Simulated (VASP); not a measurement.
# LaHfO (Cmmm) in VASP: relaxation of cell and atoms with PBE

Aim: the relaxation of cell and atoms of LaHfO with PBE.

Everything below comes from runs of VASP 6.6.1. Logs are shortened: lines on timing, memory, paths and dates and some standing lists are left out, and cuts for length are marked.

### Step 1. The cell of the first run

It takes space group Cmmm (No. 65, orthorhombic). The conventional cell has a = 7.532 Å, b = 8.558 Å, c = 3.698 Å, α = 90.00°, β = 90.00°, γ = 90.00°. La (site symmetry m2m) has 4 O at 2.64 Å and 8 Hf at 3.36 to 3.46 Å within 3.5 Å. Within 2.9 Å of Hf (site symmetry 2mm) lie 2 O at 2.15 Å. Within 2.9 Å of O (site symmetry 2/m) lie 2 Hf at 2.15 Å and 4 La at 2.64 Å.

### Step 2. Relaxation of cell and atoms, PBE

INCAR

```
PREC = Accurate
ENCUT = 600
EDIFF = 1E-7
ISMEAR = 0
SIGMA = 0.1
LREAL = F
LASPH = T
NELM = 80
ALGO = Fast
ISIF = 3
LWAVE = F
LCHARG = F
GGA = PE
IBRION = 2
NSW = 100
EDIFFG = -0.01
```

KPOINTS

```
Automatic mesh
0
Gamma
  6 6 8
```

POSCAR

```
LaHfO
1.0
    3.7657508533     -4.2791865826      0.0000000000
    3.7657508533      4.2791865826      0.0000000000
    0.0000000000      0.0000000000      3.6977493427
La Hf O
2 2 2
Direct
    0.2664689399      0.7335310601      0.0000000000
    0.7335310601      0.2664689399      0.0000000000
    0.7839149170      0.7839149170      0.5000000000
    0.2160850830      0.2160850830      0.5000000000
    0.0000000000      0.5000000000      0.5000000000
    0.5000000000      0.0000000000      0.5000000000
```

Potentials or basis: VASP PAW PBE potentials, release 64 (La, Hf_pv, O).

Command:

```bash
> cat potpaw_PBE.64/La/POTCAR potpaw_PBE.64/Hf_pv/POTCAR potpaw_PBE.64/O/POTCAR > POTCAR
> mpirun -np 1 vasp_std > vasp.out
```

OUTCAR:

```text
PREC = Accurate
   ENCUT = 600
   EDIFF = 1E-7
   ISMEAR = 0
   LREAL = F
   LASPH = T
   NELM = 80
   ISIF = 3
   GGA = PE
   IBRION = 2
   NSW = 100
   EDIFFG = -0.01

 ion  position               nearest neighbor table
   1  0.266  0.734  0.000-   5 2.64   6 2.64   5 2.64   6 2.64   3 3.36   4 3.36   3 3.36   4 3.36
                             3 3.46   3 3.46   4 3.46   4 3.46
   2  0.734  0.266  0.000-   5 2.64   6 2.64   5 2.64   6 2.64   3 3.36   4 3.36   3 3.36   4 3.36
                             3 3.46   3 3.46   4 3.46   4 3.46
   3  0.784  0.784  0.500-   5 2.15   6 2.15   4 3.25   2 3.36   1 3.36   1 3.36   2 3.36   2 3.46
                             2 3.46   1 3.46   1 3.46
   4  0.216  0.216  0.500-   5 2.15   6 2.15   3 3.25   2 3.36   1 3.36   1 3.36   2 3.36   1 3.46
                             2 3.46   2 3.46   1 3.46
   5  0.000  0.500  0.500-   3 2.15   4 2.15   1 2.64   2 2.64   1 2.64   2 2.64
   6  0.500  0.000  0.500-   3 2.15   4 2.15   1 2.64   2 2.64   1 2.64   2 2.64

  LATTYP: Found a base centered orthorhombic cell.
 ALAT       =     7.5315017066
 B/A-ratio  =     1.1363435207
 C/A-ratio  =     0.4909710555

  Lattice vectors:

 A1 = (   3.7657508533,  -4.2791865826,   0.0000000000)
 A2 = (   3.7657508533,   4.2791865826,   0.0000000000)
 A3 = (   0.0000000000,   0.0000000000,   3.6977493427)

Analysis of symmetry for initial positions (statically):
=====================================================================
 Subroutine PRICEL returns:
 Original cell was already a primitive cell.

 Routine SETGRP: Setting up the symmetry group for a
 base centered orthorhombic supercell.

 Subroutine GETGRP returns: Found  8 space group operations
 (whereof  8 operations were pure point group operations)
 out of a pool of  8 trial point group operations.

The static configuration has the point symmetry D_2h.

Analysis of symmetry for dynamics (positions and initial velocities):
=====================================================================
 Subroutine PRICEL returns:
 Original cell was already a primitive cell.

 Routine SETGRP: Setting up the symmetry group for a
 base centered orthorhombic supercell.

 Subroutine GETGRP returns: Found  8 space group operations
 (whereof  8 operations were pure point group operations)
 out of a pool of  8 trial point group operations.

The dynamic configuration has the point symmetry D_2h.

 Subroutine INISYM returns: Found  8 space group operations
 (whereof  8 operations are pure point group operations),
 and found     1 'primitive' translations

[... 109 lines left out ...]
   ISYM   =      2    0-nonsym 1-usesym 2-fastsym
   POTIM  = 0.5000    time-step for ionic-motion
   TEBEG  =    0.0;   TEEND  =   0.0 temperature during run
   PSTRESS=    0.0 pullay stress
   NELECT =      54.0000    total number of electrons
   NUPDOWN=      -1.0000    fix difference up-down
   EMIN   =  10.00;   EMAX   =-10.00  energy-range for DOS
   EFERMI =   0.00;   METHOD = LEGACY
   ISMEAR =     0;   SIGMA  =   0.10  broadening in eV -4-tet -1-fermi 0-gaus
   EFERMI_NEDOS =   21; number of points for ismear=-14 and -15
   IALGO  =     68    algorithm
   IMIX   =      4    mixing-type and parameters
     AMIX     =   0.40;   BMIX     =  1.00
     AMIX_MAG =   1.60;   BMIX_MAG =  1.00
  volume/ion in A,a.u.               =      19.86       134.04
  Fermi-wavevector in a.u.,A,eV,Ry     =   1.257417  2.376174 21.512138  1.581098
  Thomas-Fermi vector in A             =   2.391077
   LORBIT       =      0    0 simple, 1 ext, 2 COOP (PROOUT), +10 PAW based schemes
   GGA     = PE    functional components
   LHFCALC =     F    Hartree Fock is set to
   AEXX    =    0.0000 exact exchange contribution
   IVDW    =     0    specifies the selected vdW correction
   LEPSILON=     F    determine dielectric tensor
   LRPA    =     F    only Hartree local field effects (RPA)
 conjugate gradient relaxation of ions
 non-spin polarized calculation
 RMM-DIIS sequential band-by-band and
 Gauss-broadening in eV      SIGMA  =   0.10
  energy-cutoff  :      600.00
  volume of cell :      119.17
 maximum number of plane-waves:      4013
 NGX is ok and might be reduce to    48

--------------------------------------- Ionic step        1  -------------------------------------------

 number of electron      54.0000005 magnetization

 Free energy of the ion-electron system (eV)
  ---------------------------------------------------
  ext. energy  EPLUGINS =         0.00000000
  ---------------------------------------------------
  free energy    TOTEN  =       -50.45332887 eV

  energy without entropy =      -50.43559766  energy(sigma->0) =      -50.44446326

------------------------ aborting loop EDIFF was not reached (unconverged)  ----------------------------

  FORCE on cell =-STRESS in cart. coord.  units (eV):
  Direction    XX          YY          ZZ          XY          YZ          ZX
  --------------------------------------------------------------------------------------
  -------------------------------------------------------------------------------------
  Total       -0.2862977     -1.1891057     -0.4517104      0.0000000      0.0000000      0.0000000
  in kB       -3.8490022    -15.9864039     -6.0728204      0.0000000      0.0000000      0.0000000
  external PRESSURE =      -8.6360755 kB  Pullay stress =       0.0000000 kB
[... 107 lines left out ...]
--------------------------------------- Ionic step        4  -------------------------------------------

 number of electron      54.0000005 magnetization

 Free energy of the ion-electron system (eV)
  ---------------------------------------------------
  ext. energy  EPLUGINS =         0.00000000
  ---------------------------------------------------
  free energy    TOTEN  =       -50.45667374 eV

  energy without entropy =      -50.43910331  energy(sigma->0) =      -50.44788853

 E-fermi :   7.9485     XC(G=0): -10.9227

 val. band max:        7.9394049218   @ k =   0.0000   0.0000   0.5000
 cond. band min:       7.9526006473   @ k =   0.1667  -0.0000   0.3750
 fundamental gap:      0.0131957255
 Fermi energy:         7.9484703786

 k-point     1 :       0.0000    0.0000    0.0000
  band No.  band energies     occupation
      1     -24.6297      2.00000
      2     -24.5220      2.00000
      3     -23.5515      2.00000
      4     -23.4454      2.00000
      5     -23.2423      2.00000
      6     -23.1395      2.00000
[... 829 lines left out ...]
     31       9.2303      0.00000
     32       9.5075      0.00000

 [... further k-points ...]
[... 5 lines left out ...]
  --------------------------------------------------------------------------------------
  -------------------------------------------------------------------------------------
  Total        0.0471297      0.0022016     -0.0254759      0.0000000      0.0000000      0.0000000
  in kB        0.6378561      0.0297970     -0.3447930      0.0000000      0.0000000      0.0000000
  external PRESSURE =       0.1076201 kB  Pullay stress =       0.0000000 kB
[... 21 lines left out ...]
  FREE ENERGIE OF THE ION-ELECTRON SYSTEM (eV)
  ---------------------------------------------------
  free  energy   TOTEN  =       -50.4566737440 eV

  energy  without entropy=      -50.4391033119  energy(sigma->0) =      -50.44788853

 reached required accuracy - stopping structural energy minimisation
```

CONTCAR:

```text
LaHfO
   1.00000000000000
     3.7654640356162421   -4.2584994654782404    0.0000000000000000
     3.7654640356162421    4.2584994654782404    0.0000000000000000
     0.0000000000000000    0.0000000000000000    3.6912808499770935
  La              Hf              O
     2     2     2
Direct
     0.2664594115102198    0.7335405884897802    0.0000000000000000
     0.7335405884897802    0.2664594115102198    1.0000000000000000
     0.7837683760806451    0.7837683760806451    0.5000000000000000
     0.2162316239193549    0.2162316239193549    0.5000000000000000
     1.0000000000000000    0.5000000000000000    0.5000000000000000
     0.5000000000000000    1.0000000000000000    0.5000000000000000

  0.00000000E+00  0.00000000E+00  0.00000000E+00
  0.00000000E+00  0.00000000E+00  0.00000000E+00
  0.00000000E+00  0.00000000E+00  0.00000000E+00
  0.00000000E+00  0.00000000E+00  0.00000000E+00
  0.00000000E+00  0.00000000E+00  0.00000000E+00
  0.00000000E+00  0.00000000E+00  0.00000000E+00
```

It took 78 min on 1 thread of Oxide Virtual Turin-like, shared host; peak memory 0.48 GiB.

What came out:

- Free energy: -50.4567 eV
- Relaxed volume: 19.73 Å³/atom
- Relaxed cell: a = 5.684 Å, b = 5.684 Å, c = 3.691 Å, α = 90.00°, β = 90.00°, γ = 97.03°
- Space group after relaxing (to 0.1 Å): Cmmm (No. 65)
- Energy gained by relaxing: 0.6 meV/atom
- Ionic steps: 4
- Pressure after relaxing: 0.0 GPa
- Largest force after relaxing: 0.007 eV/Å
- Band gap on the k mesh: zero (bands 27 and 28 overlap by 0.99 eV)

Forces on the atoms (eV/Å):
```
La   0.000 -0.002  0.000
La   0.000  0.002  0.000
Hf  -0.007  0.000  0.000
Hf   0.007  0.000  0.000
O    0.000  0.000  0.000
O    0.000  0.000  0.000
```

Stress tensor (GPa, compression positive):
```
 0.06  0.00  0.00
 0.00  0.00  0.00
 0.00  0.00 -0.03
```

Step by step:
```
step  energy change (eV)  largest force (eV/Å)  pressure (GPa)  volume (Å³)
   1              0.0000                0.0213           -0.86       119.17
   2              0.0010                0.0167            1.12       117.33
   3             -0.0032                0.0142            0.05       118.31
   4             -0.0033                0.0066            0.01       118.38
```

Final structure:
```xyz
6
Lattice="3.7655 -4.2585 0.0000 3.7655 4.2585 0.0000 0.0000 0.0000 3.6913" Properties=species:S:1:pos:R:3 pbc="T T T"
La    3.7655    1.9891    0.0000
La    3.7655   -1.9891    3.6913
Hf    5.9025    0.0000    1.8456
Hf    1.6284    0.0000    1.8456
O     5.6482   -2.1292    1.8456
O     5.6482    2.1292    1.8456
```

Caveat: spin-orbit coupling is left out, which moves the levels of the heavy elements.
